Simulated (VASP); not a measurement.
# WS2 in VASP: a series of runs

Runs on WS2. Level: PBE+D3(BJ). Tasks: single point, relaxation of cell and atoms.

Program: VASP 6.6.1. These are calculated values, not measurements. Logs are shortened: lines on timing, memory, paths and dates and some standing lists are left out, and cuts for length are marked.

### 1 The cell of the first run

The cell holds a slab with vacuum, 3 atoms: a = 3.160 Å, b = 3.160 Å, c = 16.939 Å, α = 90.00°, β = 90.00°, γ = 120.00°.

### 2 Single point, PBE+D3(BJ)

File INCAR:

```
  PREC = Accurate
  ENCUT = 520
  EDIFF = 1E-7
  ISMEAR = 0
  SIGMA = 0.02
  LREAL = F
  LASPH = T
  NELM = 80
  ALGO = Normal
  ISIF = 2
  LWAVE = F
  LCHARG = T
  GGA = PE
  IVDW = 12
  LELF = T
  LVHAR = T
  NBANDS = 20
```

File KPOINTS:

```
regular mesh
0
Gamma
  12 12 2
```

File POSCAR:

```
WS2
1.0
    3.1597166939      0.0000000000      0.0000000000
   -1.5798583469      2.7363949256      0.0000000000
    0.0000000000      0.0000000000     16.9394672328
W S
1 2
Direct
    0.3333333333      0.6666666667      0.0000000000
    0.6666666667      0.3333333333      0.9069626208
    0.6666666667      0.3333333333      0.0930373792
```

Potentials or basis: VASP PAW PBE potentials, release 64 (W_sv, S).

Command:

```console
> cat potpaw_PBE.64/W_sv/POTCAR potpaw_PBE.64/S/POTCAR > POTCAR
> mpirun -np 1 vasp_std > vasp.out
```

OUTCAR:

```text
PREC = Accurate
   ENCUT = 520
   EDIFF = 1E-7
   ISMEAR = 0
   LREAL = F
   LASPH = T
   NELM = 80
   ISIF = 2
   GGA = PE
   IVDW = 12
 IVDW          = 12

 ion  position               nearest neighbor table
   1  0.333  0.667  0.000-   2 2.41   3 2.41   2 2.41   3 2.41   2 2.41   3 2.41
   2  0.667  0.333  0.907-   1 2.41   1 2.41   1 2.41
   3  0.667  0.333  0.093-   1 2.41   1 2.41   1 2.41

  LATTYP: Found a hexagonal cell.
 ALAT       =     3.1597166939
 C/A-ratio  =     5.3610715370

  Lattice vectors:

 A1 = (   3.1597166939,   0.0000000000,   0.0000000000)
 A2 = (  -1.5798583469,   2.7363949256,   0.0000000000)
 A3 = (   0.0000000000,   0.0000000000,  16.9394672328)

Analysis of symmetry for initial positions (statically):
=====================================================================
 Subroutine PRICEL returns:
 Original cell was already a primitive cell.

 Routine SETGRP: Setting up the symmetry group for a
 hexagonal supercell.

 Subroutine GETGRP returns: Found 12 space group operations
 (whereof 12 operations were pure point group operations)
 out of a pool of 24 trial point group operations.

The static configuration has the point symmetry D_3h.

Analysis of symmetry for dynamics (positions and initial velocities):
=====================================================================
 Subroutine PRICEL returns:
 Original cell was already a primitive cell.

 Routine SETGRP: Setting up the symmetry group for a
 hexagonal supercell.

 Subroutine GETGRP returns: Found 12 space group operations
 (whereof 12 operations were pure point group operations)
 out of a pool of 24 trial point group operations.

The dynamic configuration has the point symmetry D_3h.

 Subroutine INISYM returns: Found 12 space group operations
 (whereof 12 operations are pure point group operations),
 and found     1 'primitive' translations

----------------------------------------------------------------------------------------

                                     Primitive cell

  volume of cell :     146.4626

  direct lattice vectors                    reciprocal lattice vectors
     3.159716694  0.000000000  0.000000000     0.316484070  0.182722163  0.000000000
    -1.579858347  2.736394926  0.000000000     0.000000000  0.365444326  0.000000000
     0.000000000  0.000000000 16.939467233     0.000000000  0.000000000  0.059033734

  length of vectors
     3.159716694  3.159716694 16.939467233     0.365444326  0.365444326  0.059033734

  position of ions in fractional coordinates (direct lattice)
     0.333333333  0.666666667  0.000000000
     0.666666667  0.333333333  0.906962621
     0.666666667  0.333333333  0.093037379

  ion indices of the primitive-cell ions
   primitive index   ion index
                 1           1
                 2           2
                 3           3

----------------------------------------------------------------------------------------

 KPOINTS: regular mesh

Automatic generation of k-mesh.
 Grid dimensions read from file:
 generate k-points for:   12   12    2

 Generating k-lattice:

  Cartesian coordinates                     Fractional coordinates (reciprocal lattice)
     0.026373673  0.015226847  0.000000000     0.083333333  0.000000000  0.000000000
     0.000000000  0.030453694  0.000000000     0.000000000  0.083333333  0.000000000
     0.000000000  0.000000000  0.029516867     0.000000000  0.000000000  0.500000000

  Length of vectors
     0.030453694  0.030453694  0.029516867

  Shift w.r.t. Gamma in fractional coordinates (k-lattice)
     0.000000000  0.000000000  0.000000000

 Subroutine IBZKPT returns following result:
 ===========================================

 Found     38 irreducible k-points:

 Following reciprocal coordinates:
            Coordinates               Weight
  0.000000  0.000000  0.000000      1.000000
  0.083333  0.000000  0.000000      6.000000
  0.166667  0.000000  0.000000      6.000000
  0.250000  0.000000  0.000000      6.000000
  0.333333  0.000000  0.000000      6.000000
  0.416667  0.000000  0.000000      6.000000
[... 16 lines left out ...]
  0.250000  0.000000  0.500000      6.000000
  0.333333  0.000000  0.500000      6.000000
 [... further k-points ...]
   k-points           NKPTS =     38   k-points in BZ     NKDIM =     38   number of bands    NBANDS=     20
   number of dos      NEDOS =    301   number of ions     NIONS =      3
   total plane-waves  NPLWV =  72576
   dimension x,y,z NGX =    24 NGY =   24 NGZ =  126
   dimension x,y,z NGXF=    48 NGYF=   48 NGZF=  252
   ions per type =               1   2
   NGX,Y,Z   is equivalent  to a cutoff of  12.63, 12.63, 12.37 a.u.
   NGXF,Y,Z  is equivalent  to a cutoff of  25.25, 25.25, 24.73 a.u.
 SYSTEM =  unknown system
   PREC   = accura    normal or accurate (medium, high low for compatibility)
   ISTART =      0    job   : 0-new  1-cont  2-samecut
   ICHARG =      2    charge: 1-file 2-atom 10-const
   ISPIN  =      1    spin polarized calculation?
   LNONCOLLINEAR =      F non collinear calculations
   LSORBIT =      F    spin-orbit coupling
   LASPH  =      T    aspherical Exc in radial PAW
   ENCUT  =  520.0 eV  38.22 Ry    6.18 a.u.   5.87  5.87 31.50*2*pi/ulx,y,z
   NELM   =     80;   NELMIN=  2; NELMDL= -5     # of ELM steps
   EDIFF  = 0.1E-06   stopping-criterion for ELM
   LREAL  =      F    real-space projection
   EDIFFG = 0.1E-05   stopping-criterion for IOM
   NSW    =      0    number of steps for IOM
   IBRION =     -1    ionic relax: 0-MD 1-quasi-New 2-CG
   NFREE  =      0    steps in history (QN), initial steepest desc. (CG)
   ISIF   =      2    stress and relaxation
   ISYM   =      2    0-nonsym 1-usesym 2-fastsym
   POTIM  = 0.5000    time-step for ionic-motion
   TEBEG  =    0.0;   TEEND  =   0.0 temperature during run
   PSTRESS=    0.0 pullay stress
   NELECT =      26.0000    total number of electrons
   NUPDOWN=      -1.0000    fix difference up-down
   EMIN   =  10.00;   EMAX   =-10.00  energy-range for DOS
   EFERMI =   0.00;   METHOD = LEGACY
   ISMEAR =     0;   SIGMA  =   0.02  broadening in eV -4-tet -1-fermi 0-gaus
   EFERMI_NEDOS =   21; number of points for ismear=-14 and -15
   IALGO  =     38    algorithm
   IMIX   =      4    mixing-type and parameters
     AMIX     =   0.40;   BMIX     =  1.00
     AMIX_MAG =   1.60;   BMIX_MAG =  1.00
  volume/ion in A,a.u.               =      48.82       329.46
  Fermi-wavevector in a.u.,A,eV,Ry     =   0.920076  1.738692 11.517875  0.846540
  Thomas-Fermi vector in A             =   2.045341
   LORBIT       =      0    0 simple, 1 ext, 2 COOP (PROOUT), +10 PAW based schemes
   GGA     = PE    functional components
   LHFCALC =     F    Hartree Fock is set to
   AEXX    =    0.0000 exact exchange contribution
   IVDW    =    12    specifies the selected vdW correction
   LEPSILON=     F    determine dielectric tensor
   LRPA    =     F    only Hartree local field effects (RPA)
 non-spin polarized calculation
 Gauss-broadening in eV      SIGMA  =   0.02
  energy-cutoff  :      520.00
  volume of cell :      146.46
 maximum number of plane-waves:      3986
 NGX is ok and might be reduce to    24
   NGX = 11   NGY = 11   NGZ = 63

 number of electron      25.9999999 magnetization

 Free energy of the ion-electron system (eV)
  ---------------------------------------------------
  ext. energy  EPLUGINS =         0.00000000
  ---------------------------------------------------
  free energy    TOTEN  =       -23.66661408 eV

  energy without entropy =      -23.66661408  energy(sigma->0) =      -23.66661408

 E-fermi :  -0.9770     XC(G=0):  -4.5876

 val. band max:       -1.1108941430   @ k =   0.3333   0.3333   0.0000
 cond. band min:       0.8114285867   @ k =   0.3333   0.3333   0.0000
 fundamental gap:      1.9223227298
 Fermi energy:        -0.9770272656

 k-point     1 :       0.0000    0.0000    0.0000
  band No.  band energies     occupation
      1     -75.1189      2.00000
      2     -39.3700      2.00000
      3     -39.1966      2.00000
      4     -39.1966      2.00000
      5     -15.9328      2.00000
      6     -14.3088      2.00000
[... 12 lines left out ...]
     19       4.3048      0.00000
     20       4.5067      0.00000

 k-point     2 :       0.0833    0.0000    0.0000
  band No.  band energies     occupation
      1     -75.1177      2.00000
      2     -39.3656      2.00000
      3     -39.2211      2.00000
      4     -39.2022      2.00000
      5     -15.8154      2.00000
      6     -14.2647      2.00000
[... 12 lines left out ...]
     19       4.4452      0.00000
     20       4.9206      0.00000

 k-point     3 :       0.1667    0.0000    0.0000
  band No.  band energies     occupation
      1     -75.1143      2.00000
      2     -39.3536      2.00000
      3     -39.2875      2.00000
      4     -39.2177      2.00000
      5     -15.4809      2.00000
      6     -14.1391      2.00000
[... 12 lines left out ...]
     19       4.8482      0.00000
     20       5.7353      0.00000

 k-point     4 :       0.2500    0.0000    0.0000
  band No.  band energies     occupation
      1     -75.1097      2.00000
      2     -39.3771      2.00000
      3     -39.3371      2.00000
      4     -39.2388      2.00000
      5     -14.9829      2.00000
      6     -13.9543      2.00000
[... 12 lines left out ...]
     19       5.4597      0.00000
     20       6.2378      0.00000

 k-point     5 :       0.3333    0.0000    0.0000
  band No.  band energies     occupation
      1     -75.1051      2.00000
      2     -39.4653      2.00000
      3     -39.3205      2.00000
      4     -39.2598      2.00000
      5     -14.4175      2.00000
      6     -13.7505      2.00000
[... 12 lines left out ...]
     19       6.1012      0.00000
     20       6.1622      0.00000

 k-point     6 :       0.4167    0.0000    0.0000
  band No.  band energies     occupation
      1     -75.1017      2.00000
      2     -39.5290      2.00000
      3     -39.3083      2.00000
      4     -39.2751      2.00000
      5     -13.9379      2.00000
      6     -13.5859      2.00000
[... 12 lines left out ...]
     19       6.4160      0.00000
     20       6.5000      0.00000

 k-point     7 :       0.5000    0.0000    0.0000
  band No.  band energies     occupation
      1     -75.1004      2.00000
      2     -39.5522      2.00000
      3     -39.3039      2.00000
      4     -39.2807      2.00000
      5     -13.7420      2.00000
      6     -13.5218      2.00000
[... 12 lines left out ...]
     19       6.5361      0.00000
     20       6.7547      0.00000
[... 277 lines left out ...]
 k-point    20 :       0.0000    0.0000    0.5000
  band No.  band energies     occupation
      1     -75.1189      2.00000
      2     -39.3700      2.00000
      3     -39.1966      2.00000
      4     -39.1966      2.00000
      5     -15.9328      2.00000
      6     -14.3088      2.00000
[... 12 lines left out ...]
     19       4.0936      0.00000
     20       4.6774      0.00000

 k-point    21 :       0.0833    0.0000    0.5000
  band No.  band energies     occupation
      1     -75.1177      2.00000
      2     -39.3656      2.00000
      3     -39.2211      2.00000
      4     -39.2023      2.00000
      5     -15.8154      2.00000
      6     -14.2647      2.00000
[... 12 lines left out ...]
     19       4.2388      0.00000
     20       5.0828      0.00000

 k-point    22 :       0.1667    0.0000    0.5000
  band No.  band energies     occupation
      1     -75.1143      2.00000
      2     -39.3536      2.00000
      3     -39.2875      2.00000
      4     -39.2177      2.00000
      5     -15.4809      2.00000
      6     -14.1391      2.00000
[... 12 lines left out ...]
     19       4.7295      0.00000
     20       6.0532      0.00000

 k-point    23 :       0.2500    0.0000    0.5000
  band No.  band energies     occupation
      1     -75.1097      2.00000
      2     -39.3771      2.00000
      3     -39.3371      2.00000
      4     -39.2388      2.00000
      5     -14.9829      2.00000
      6     -13.9543      2.00000
[... 12 lines left out ...]
     19       5.2885      0.00000
     20       6.6242      0.00000

 k-point    24 :       0.3333    0.0000    0.5000
  band No.  band energies     occupation
      1     -75.1051      2.00000
      2     -39.4653      2.00000
      3     -39.3205      2.00000
      4     -39.2598      2.00000
      5     -14.4175      2.00000
      6     -13.7505      2.00000
[... 12 lines left out ...]
     19       6.0241      0.00000
     20       6.2380      0.00000

 [... further k-points ...]

------------------------ aborting loop because EDIFF is reached ----------------------------------------

 Edisp (eV)   -0.93226

 E8    (eV) :    -0.4184

  FORCE on cell =-STRESS in cart. coord.  units (eV):
  Direction    XX          YY          ZZ          XY          YZ          ZX
  --------------------------------------------------------------------------------------
  -------------------------------------------------------------------------------------
  Total      -0.02194    -0.02194    -0.03104    -0.00000     0.00000     0.00000
  in kB      -0.24000    -0.24000    -0.33957    -0.00000     0.00000     0.00000
  external pressure =       -0.27 kB  Pullay stress =        0.00 kB

 VOLUME and BASIS-vectors are now :
 -----------------------------------------------------------------------------
  energy-cutoff  :      520.00
  volume of cell :      146.46
      direct lattice vectors                 reciprocal lattice vectors
     3.159716694  0.000000000  0.000000000     0.316484070  0.182722163  0.000000000
    -1.579858347  2.736394926  0.000000000     0.000000000  0.365444326  0.000000000
     0.000000000  0.000000000 16.939467233     0.000000000  0.000000000  0.059033734

 POSITION                                       TOTAL-FORCE (eV/Angst)
 -----------------------------------------------------------------------------------
     -0.00000      1.82426      0.00000         0.000000     -0.000000      0.000000
      1.57986      0.91213     15.36346        -0.000000      0.000000     -0.002917
      1.57986      0.91213      1.57600        -0.000000      0.000000      0.002917
 -----------------------------------------------------------------------------------
    total drift:                               -0.000000      0.000000     -0.000000

  FREE ENERGIE OF THE ION-ELECTRON SYSTEM (eV)
  ---------------------------------------------------
  free  energy   TOTEN  =       -24.5988710133 eV

  energy  without entropy=      -24.5988710133  energy(sigma->0) =      -24.59887101
```

Run time: 3.4 min. Hardware: 1 thread of Intel Xeon 8259CL, shared host; peak memory 0.32 GiB.

What came out:

* Free energy: -24.5989 eV
* Band gap on the k mesh: 1.92 eV
* Dispersion energy per atom: -0.311 eV

Forces on the atoms (eV/Å):
```
W    0.000  0.000  0.000
S    0.000  0.000 -0.003
S    0.000  0.000  0.003
```

Caveat: spin-orbit coupling is left out, which moves the levels of the heavy elements.

(Part 1 of 2 ends here.)
